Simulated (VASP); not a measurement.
# NaCaSeCl (an interface model) in VASP: single point with PBE

Aim: the single point of NaCaSeCl (an interface model) with PBE.

Program: VASP 6.6.1. These are calculated values, not measurements. Logs are shortened: lines on timing, memory, paths and dates and some standing lists are left out, and cuts for length are marked.

## 1. The cell of the first run

The cell holds layers of an interface, 16 atoms: a = 4.213 Å, b = 4.213 Å, c = 23.042 Å, α = 90.00°, β = 90.00°, γ = 90.00°.

## 2. Single point, PBE

INCAR

```
SYSTEM = NaCaSeCl
ALGO = Normal
EDIFF = 1E-6
ENCUT = 400
GGA = PE
GGA_COMPAT = .False.
ISIF = 2
ISMEAR = 0
LASPH = .True.
LCHARG = .False.
LREAL = .False.
LWAVE = .False.
NBANDS = 74
NELM = 120
PREC = Accurate
SIGMA = 0.03
```

KPOINTS

```
k-points
0
Gamma
  6 6 2
  0 0 0
```

POSCAR

```
NaCaSeCl
1.0
    4.2129435880      0.0000000000      0.0000000000
    0.0000000000      4.2129435880      0.0000000000
    0.0000000000      0.0000000000     23.0415089260
Na Cl Ca Se
4 4 4 4
Direct
    0.0000000000      0.0000000000      0.0000532803
    0.5000000000      0.5000000000      0.1211466490
    1.0000000000      1.0000000000      0.2416553736
    0.5000000000      0.5000000000      0.3627487423
    0.5000000000      0.5000000000      0.0001314698
    0.0000000000      0.0000000000      0.1209840138
    0.5000000000      0.5000000000      0.2418180088
    0.0000000000      1.0000000000      0.3626705528
    1.0000000000      1.0000000000      0.4886513013
    0.5000000000      0.5000000000      0.6167481584
    0.0000000000      0.0000000000      0.7460538643
    0.5000000000      0.5000000000      0.8741507213
    0.5000000000      0.5000000000      0.4880946800
    1.0000000000      0.0000000000      0.6169331790
    0.5000000000      0.5000000000      0.7458688437
    1.0000000000      0.0000000000      0.8747073426
```

Potentials or basis: VASP PAW PBE potentials, release 64 (Na_pv, Cl, Ca_sv, Se).

Run with:

```bash
cat potpaw_PBE.64/Na_pv/POTCAR potpaw_PBE.64/Cl/POTCAR potpaw_PBE.64/Ca_sv/POTCAR potpaw_PBE.64/Se/POTCAR > POTCAR
mpirun -np 1 vasp_std > vasp.out
```

OUTCAR:

```text
SYSTEM = NaCaSeCl
   EDIFF = 1E-6
   ENCUT = 400
   GGA = PE
   ISIF = 2
   ISMEAR = 0
   LASPH = .True.
   LREAL = .False.
   NELM = 120
   PREC = Accurate

 ion  position               nearest neighbor table
   1  0.000  0.000  0.000-
   2  0.500  0.500  0.121-
   3  0.000  0.000  0.242-
   4  0.500  0.500  0.363-
   5  0.500  0.500  0.000-  12 2.90
   6  0.000  0.000  0.121-
   7  0.500  0.500  0.242-
   8  0.000  0.000  0.363-   9 2.90
   9  0.000  0.000  0.489-   8 2.90  14 2.96  13 2.98  13 2.98  13 2.98  13 2.98
  10  0.500  0.500  0.617-  13 2.96  15 2.98  14 2.98  14 2.98  14 2.98  14 2.98
  11  0.000  0.000  0.746-  16 2.96  14 2.98  15 2.98  15 2.98  15 2.98  15 2.98
  12  0.500  0.500  0.874-   5 2.90  15 2.96  16 2.98  16 2.98  16 2.98  16 2.98
  13  0.500  0.500  0.488-  10 2.96   9 2.98   9 2.98   9 2.98   9 2.98
  14  0.000  0.000  0.617-   9 2.96  11 2.98  10 2.98  10 2.98  10 2.98  10 2.98
  15  0.500  0.500  0.746-  12 2.96  10 2.98  11 2.98  11 2.98  11 2.98  11 2.98
  16  0.000  0.000  0.875-  11 2.96  12 2.98  12 2.98  12 2.98  12 2.98

  LATTYP: Found a simple tetragonal cell.
 ALAT       =     4.2129435880
 C/A-ratio  =     5.4692184798

  Lattice vectors:

 A1 = (   4.2129435880,   0.0000000000,   0.0000000000)
 A2 = (   0.0000000000,   4.2129435880,   0.0000000000)
 A3 = (   0.0000000000,   0.0000000000,  23.0415089260)

Analysis of symmetry for initial positions (statically):
=====================================================================
 Subroutine PRICEL returns:
 Original cell was already a primitive cell.

 Routine SETGRP: Setting up the symmetry group for a
 simple tetragonal supercell.

 Subroutine GETGRP returns: Found 16 space group operations
 (whereof  8 operations were pure point group operations)
 out of a pool of 16 trial point group operations.

The static configuration has the point symmetry C_4v.
 The point group associated with its full space group is D_4h.

Analysis of symmetry for dynamics (positions and initial velocities):
=====================================================================
 Subroutine PRICEL returns:
 Original cell was already a primitive cell.

 Routine SETGRP: Setting up the symmetry group for a
 simple tetragonal supercell.

 Subroutine GETGRP returns: Found 16 space group operations
 (whereof  8 operations were pure point group operations)
 out of a pool of 16 trial point group operations.

The dynamic configuration has the point symmetry C_4v.
 The point group associated with its full space group is D_4h.

 Subroutine INISYM returns: Found 16 space group operations
 (whereof  8 operations are pure point group operations),
 and found     1 'primitive' translations

----------------------------------------------------------------------------------------

                                     Primitive cell

  volume of cell :     408.9613

  direct lattice vectors                    reciprocal lattice vectors
     4.212943588  0.000000000  0.000000000     0.237363729  0.000000000  0.000000000
     0.000000000  4.212943588  0.000000000     0.000000000  0.237363729  0.000000000
     0.000000000  0.000000000 23.041508926     0.000000000  0.000000000  0.043399935

  length of vectors
     4.212943588  4.212943588 23.041508926     0.237363729  0.237363729  0.043399935

  position of ions in fractional coordinates (direct lattice)
     0.000000000  0.000000000  0.000053280
     0.500000000  0.500000000  0.121146649
     0.000000000  0.000000000  0.241655374
     0.500000000  0.500000000  0.362748742
     0.500000000  0.500000000  0.000131470
     0.000000000  0.000000000  0.120984014
[... 8 lines left out ...]
     0.500000000  0.500000000  0.745868844
     0.000000000  0.000000000  0.874707343

  ion indices of the primitive-cell ions
   primitive index   ion index
                 1           1
                 2           2
                 3           3
                 4           4
                 5           5
                 6           6
[... 8 lines left out ...]
                15          15
                16          16

----------------------------------------------------------------------------------------

 KPOINTS: k-points

Automatic generation of k-mesh.
 Grid dimensions read from file:
 generate k-points for:    6    6    2

 Generating k-lattice:

  Cartesian coordinates                     Fractional coordinates (reciprocal lattice)
     0.039560621  0.000000000  0.000000000     0.166666667  0.000000000  0.000000000
     0.000000000  0.039560621  0.000000000     0.000000000  0.166666667  0.000000000
     0.000000000  0.000000000  0.021699968     0.000000000  0.000000000  0.500000000

  Length of vectors
     0.039560621  0.039560621  0.021699968

  Shift w.r.t. Gamma in fractional coordinates (k-lattice)
     0.000000000  0.000000000  0.000000000

 Subroutine IBZKPT returns following result:
 ===========================================

 Found     20 irreducible k-points:

 Following reciprocal coordinates:
            Coordinates               Weight
  0.000000  0.000000  0.000000      1.000000
  0.166667  0.000000  0.000000      4.000000
  0.333333  0.000000  0.000000      4.000000
  0.500000  0.000000  0.000000      2.000000
  0.166667  0.166667  0.000000      4.000000
  0.333333  0.166667  0.000000      8.000000
[... 12 lines left out ...]
  0.500000  0.333333  0.500000      4.000000
  0.500000  0.500000  0.500000      1.000000
   k-points           NKPTS =     20   k-points in BZ     NKDIM =     20   number of bands    NBANDS=     74
   number of dos      NEDOS =    301   number of ions     NIONS =     16
   total plane-waves  NPLWV = 117600
   dimension x,y,z NGX =    28 NGY =   28 NGZ =  150
   dimension x,y,z NGXF=    56 NGYF=   56 NGZF=  300
   ions per type =               4   4   4   4
   NGX,Y,Z   is equivalent  to a cutoff of  11.05, 11.05, 10.82 a.u.
   NGXF,Y,Z  is equivalent  to a cutoff of  22.10, 22.10, 21.65 a.u.
 SYSTEM =  NaCaSeCl
   PREC   = accura    normal or accurate (medium, high low for compatibility)
   ISTART =      0    job   : 0-new  1-cont  2-samecut
   ICHARG =      2    charge: 1-file 2-atom 10-const
   ISPIN  =      1    spin polarized calculation?
   LNONCOLLINEAR =      F non collinear calculations
   LSORBIT =      F    spin-orbit coupling
   LASPH  =      T    aspherical Exc in radial PAW
   ENCUT  =  400.0 eV  29.40 Ry    5.42 a.u.   6.87  6.87 37.57*2*pi/ulx,y,z
   NELM   =    120;   NELMIN=  2; NELMDL= -5     # of ELM steps
   EDIFF  = 0.1E-05   stopping-criterion for ELM
   LREAL  =      F    real-space projection
   EDIFFG = 0.1E-04   stopping-criterion for IOM
   NSW    =      0    number of steps for IOM
   IBRION =     -1    ionic relax: 0-MD 1-quasi-New 2-CG
   NFREE  =      0    steps in history (QN), initial steepest desc. (CG)
   ISIF   =      2    stress and relaxation
   ISYM   =      2    0-nonsym 1-usesym 2-fastsym
   POTIM  = 0.5000    time-step for ionic-motion
   TEBEG  =    0.0;   TEEND  =   0.0 temperature during run
   PSTRESS=    0.0 pullay stress
   NELECT =     120.0000    total number of electrons
   NUPDOWN=      -1.0000    fix difference up-down
   EMIN   =  10.00;   EMAX   =-10.00  energy-range for DOS
   EFERMI =   0.00;   METHOD = LEGACY
   ISMEAR =     0;   SIGMA  =   0.03  broadening in eV -4-tet -1-fermi 0-gaus
   EFERMI_NEDOS =   21; number of points for ismear=-14 and -15
   IALGO  =     38    algorithm
   IMIX   =      4    mixing-type and parameters
     AMIX     =   0.40;   BMIX     =  1.00
     AMIX_MAG =   1.60;   BMIX_MAG =  1.00
  volume/ion in A,a.u.               =      25.56       172.49
  Fermi-wavevector in a.u.,A,eV,Ry     =   1.087864  2.055764 16.101782  1.183448
  Thomas-Fermi vector in A             =   2.224033
   LORBIT       =      0    0 simple, 1 ext, 2 COOP (PROOUT), +10 PAW based schemes
   GGA     = PE    functional components
   LHFCALC =     F    Hartree Fock is set to
   AEXX    =    0.0000 exact exchange contribution
   IVDW    =     0    specifies the selected vdW correction
   LEPSILON=     F    determine dielectric tensor
   LRPA    =     F    only Hartree local field effects (RPA)
 non-spin polarized calculation
 Gauss-broadening in eV      SIGMA  =   0.03
  energy-cutoff  :      400.00
  volume of cell :      408.96
 maximum number of plane-waves:      7460
 NGX is ok and might be reduce to    28
   NGX = 13   NGY = 13   NGZ = 75

 number of electron     120.0000073 magnetization

 Free energy of the ion-electron system (eV)
  ---------------------------------------------------
  ext. energy  EPLUGINS =         0.00000000
  ---------------------------------------------------
  free energy    TOTEN  =       -64.80551389 eV

  energy without entropy =      -64.80551389  energy(sigma->0) =      -64.80551389

 E-fermi :   1.9133     XC(G=0):  -8.4392

 val. band max:        1.7251607704   @ k =   0.0000   0.0000   0.0000
 cond. band min:       3.9976084761   @ k =   0.0000   0.0000   0.0000
 fundamental gap:      2.2724477057
 Fermi energy:         1.9132687295

 k-point     1 :       0.0000    0.0000    0.0000
  band No.  band energies     occupation
      1     -38.1611      2.00000
      2     -38.1611      2.00000
      3     -37.9576      2.00000
      4     -37.9536      2.00000
      5     -21.8011      2.00000
      6     -21.8011      2.00000
[... 64 lines left out ...]
     71       6.0865      0.00000
     72       6.1227      0.00000

 k-point     2 :       0.1667    0.0000    0.0000
  band No.  band energies     occupation
      1     -38.1606      2.00000
      2     -38.1606      2.00000
      3     -37.9568      2.00000
      4     -37.9534      2.00000
      5     -21.8031      2.00000
      6     -21.8010      2.00000
[... 64 lines left out ...]
     71       6.4301      0.00000
     72       6.5542      0.00000

 k-point     3 :       0.3333    0.0000    0.0000
  band No.  band energies     occupation
      1     -38.1596      2.00000
      2     -38.1596      2.00000
      3     -37.9551      2.00000
      4     -37.9531      2.00000
      5     -21.8069      2.00000
      6     -21.8057      2.00000
[... 1264 lines left out ...]
     71       7.2487      0.00000
     72       7.2566      0.00000

 k-point    20 :       0.5000    0.5000    0.5000
  band No.  band energies     occupation
      1     -38.1572      2.00000
      2     -38.1572      2.00000
      3     -37.9516      2.00000
      4     -37.9516      2.00000
      5     -21.8067      2.00000
      6     -21.8067      2.00000
[... 64 lines left out ...]
     71       6.9126      0.00000
     72       6.9136      0.00000
 [bands above 72 left out]

------------------------ aborting loop because EDIFF is reached ----------------------------------------

  FORCE on cell =-STRESS in cart. coord.  units (eV):
  Direction    XX          YY          ZZ          XY          YZ          ZX
  --------------------------------------------------------------------------------------
  -------------------------------------------------------------------------------------
  Total       -2.2581235     -2.2581235      0.4888868      0.0000000      0.0000000     -0.0000000
  in kB       -8.8465933     -8.8465933      1.9152995      0.0000000      0.0000000     -0.0000000
  external PRESSURE =      -5.2592957 kB  Pullay stress =       0.0000000 kB

 VOLUME and BASIS-vectors are now :
 -----------------------------------------------------------------------------
  energy-cutoff  :      400.00
  volume of cell :      408.96
      direct lattice vectors                 reciprocal lattice vectors
     4.212943588  0.000000000  0.000000000     0.237363729  0.000000000  0.000000000
     0.000000000  4.212943588  0.000000000     0.000000000  0.237363729  0.000000000
     0.000000000  0.000000000 23.041508926     0.000000000  0.000000000  0.043399935

 POSITION                                       TOTAL-FORCE (eV/Angst)
 -----------------------------------------------------------------------------------
      0.00000      0.00000      0.00123        -0.000000      0.000000      0.000923
      2.10647      2.10647      2.79140        -0.000000      0.000000      0.000035
      0.00000      0.00000      5.56810        -0.000000     -0.000000     -0.000035
      2.10647      2.10647      8.35828         0.000000     -0.000000     -0.000923
      2.10647      2.10647      0.00303        -0.000000     -0.000000      0.002510
      0.00000      0.00000      2.78765        -0.000000     -0.000000      0.005383
[... 8 lines left out ...]
      2.10647      2.10647     17.18594         0.000000      0.000000     -0.004072
      0.00000      0.00000     20.15458        -0.000000     -0.000000      0.022139
 -----------------------------------------------------------------------------------
    total drift:                                0.000000      0.000000     -0.000003

  FREE ENERGIE OF THE ION-ELECTRON SYSTEM (eV)
  ---------------------------------------------------
  free  energy   TOTEN  =       -64.8055138942 eV

  energy  without entropy=      -64.8055138942  energy(sigma->0) =      -64.80551389
```

Run time: 21 min. Hardware: 1 thread of Intel Xeon 8259CL, shared host; peak memory 0.55 GiB.

Results:

```yaml
Free_energy: -64.8055 eV
Pressure: -0.5 GPa
Largest_force: 0.022 eV/Å
Band_gap_on_the_k_mesh: 2.27 eV
```

Forces on the atoms (eV/Å):
```
Na   0.000  0.000  0.001
Na   0.000  0.000  0.000
Na   0.000  0.000  0.000
Na   0.000  0.000 -0.001
Cl   0.000  0.000  0.003
Cl   0.000  0.000  0.005
Cl   0.000  0.000 -0.005
Cl   0.000  0.000 -0.003
Ca   0.000  0.000 -0.003
Ca   0.000  0.000  0.003
Ca   0.000  0.000 -0.003
Ca   0.000  0.000  0.003
Se   0.000  0.000 -0.022
Se   0.000  0.000  0.004
Se   0.000  0.000 -0.004
Se   0.000  0.000  0.022
```

Stress tensor (GPa, compression positive):
```
-0.88  0.00  0.00
 0.00 -0.88  0.00
 0.00  0.00  0.19
```

Levels at points of the mesh, in eV from the valence-band top:
```csv
k point,band 56,band 57,band 58,band 59,band 60,band 61,band 62,band 63,band 64,band 65
"(0.00, 0.00, 0.00)",-0.38,-0.26,-0.26,0.00,0.00,2.27,2.56,2.57,3.07,3.46
"(0.50, 0.00, 0.00)",-1.05,-1.03,-1.03,-0.97,-0.97,4.48,4.48,4.59,4.59,4.73
"(0.50, 0.50, 0.00)",-1.31,-1.00,-1.00,-0.89,-0.89,2.54,2.54,3.48,3.48,4.69
"(0.00, 0.00, 0.50)",-0.40,-0.26,-0.26,0.00,0.00,2.27,2.57,2.65,3.07,3.15
"(0.50, 0.00, 0.50)",-1.05,-1.03,-1.03,-0.97,-0.97,4.46,4.46,4.59,4.59,4.78
"(0.50, 0.50, 0.50)",-1.31,-1.00,-1.00,-0.90,-0.90,2.54,2.54,3.47,3.47,4.70
```
